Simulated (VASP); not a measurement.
In3GaP4:

```xyz
8
Lattice="5.8392 -0.0109 0.1057 -0.0109 5.7497 -0.0916 0.1057 -0.0916 5.8193" Properties=species:S:1:pos:R:3 pbc="T T T"
In    3.2256    0.1391    3.0419
In    2.9076    2.8286    0.0741
In    0.1577    2.8499    3.0002
Ga   -0.2228    0.0249   -0.0179
P     1.3289    4.1110    4.2602
P     1.3817    1.2958    1.5983
P     4.4316    4.3903    1.2154
P     4.5916    1.3018    4.3278
```

| Quantity | Value |
| --- | --- |
| Program | VASP 6.6.1 |
| Task | relaxation of cell and atoms |
| Functional | PBE |
| Potentials or basis | VASP PAW PBE potentials, release 64 (In_d, Ga_d, P) |
| Cutoff | 600 eV |
| k mesh | 2 × 2 × 2 |
| Occupations | gaussian, width 0.1 eV |
| Spin | no spin polarisation |

At the start: pressure 6.9 GPa; volume 24.41 Å³/atom.

**Question.** How do energy, volume and symmetry change on relaxing?

**Answer.** Over 18 steps the energy falls by 353.7 meV/atom and the volume is 24.99 Å³/atom (+2.4 %); space group P1 (No. 1, to 0.1 Å) before, P-43m (No. 215, to 0.1 Å).

Step by step:
| step | energy change (eV) | largest force (eV/Å) | pressure (GPa) | volume (Å³) |
| --- | --- | --- | --- | --- |
| 1 | 0.0000 | 7.2263 | 6.88 | 195.26 |
| 2 | -1.5644 | 1.2665 | -3.31 | 225.39 |
| 3 | -2.0508 | 1.5602 | -1.67 | 211.29 |
| 4 | -2.5792 | 0.8774 | -1.63 | 206.42 |
| 5 | -2.7369 | 0.6460 | -0.63 | 202.10 |
| 6 | -2.7880 | 0.2792 | 0.49 | 198.34 |
| 7 | -2.7912 | 0.2838 | 0.23 | 199.07 |
| 8 | -2.8050 | 0.1615 | -0.02 | 199.79 |
| 9 | -2.8083 | 0.1477 | -0.19 | 200.35 |
| 10 | -2.8133 | 0.1584 | 0.07 | 199.59 |
| 11 | -2.8138 | 0.1827 | 0.18 | 199.26 |
| 12 | -2.8185 | 0.1436 | 0.11 | 199.51 |
| 13 | -2.8257 | 0.1029 | -0.10 | 200.22 |
| 14 | -2.8260 | 0.1284 | -0.15 | 200.40 |
| 15 | -2.8291 | 0.0668 | 0.10 | 199.62 |
| 16 | -2.8291 | 0.0664 | 0.09 | 199.64 |
| 17 | -2.8297 | 0.0318 | -0.05 | 200.07 |
| 18 | -2.8298 | 0.0138 | -0.01 | 199.95 |

Final structure:
```yaml
crystal:
  lattice:
    - [5.84785, 0.00261, 0.00019]
    - [-0.00451, 5.84789, -0.00228]
    - [-0.00327, 0.00371, 5.84705]
  atoms:
    - { symbol: In, position: [0.50057, 0.99978, 0.50015] }
    - { symbol: In, position: [0.49950, 0.49975, 0.99934] }
    - { symbol: In, position: [0.99935, 0.50035, 0.49976] }
    - { symbol: Ga, position: [0.00072, 0.99996, 0.00042] }
    - { symbol: P, position: [0.23894, 0.76126, 0.76088] }
    - { symbol: P, position: [0.23919, 0.23923, 0.23964] }
    - { symbol: P, position: [0.76050, 0.76091, 0.23835] }
    - { symbol: P, position: [0.76124, 0.23876, 0.76144] }
```

Caveat: the k points lie up to 0.54 Å⁻¹ apart in the final cell; semilocal functionals underestimate gaps, and a narrow one can read as zero; spin-orbit coupling is left out, which moves the levels of the heavy elements.

A run of the PBE cell relaxation behind this (8 atoms in its input) took 21 min of wall time on one MPI rank of Intel Xeon 6975P-C (Granite Rapids). Command: `mpirun -np 1 vasp_std > vasp.out`. The host was shared, so the time is rough.
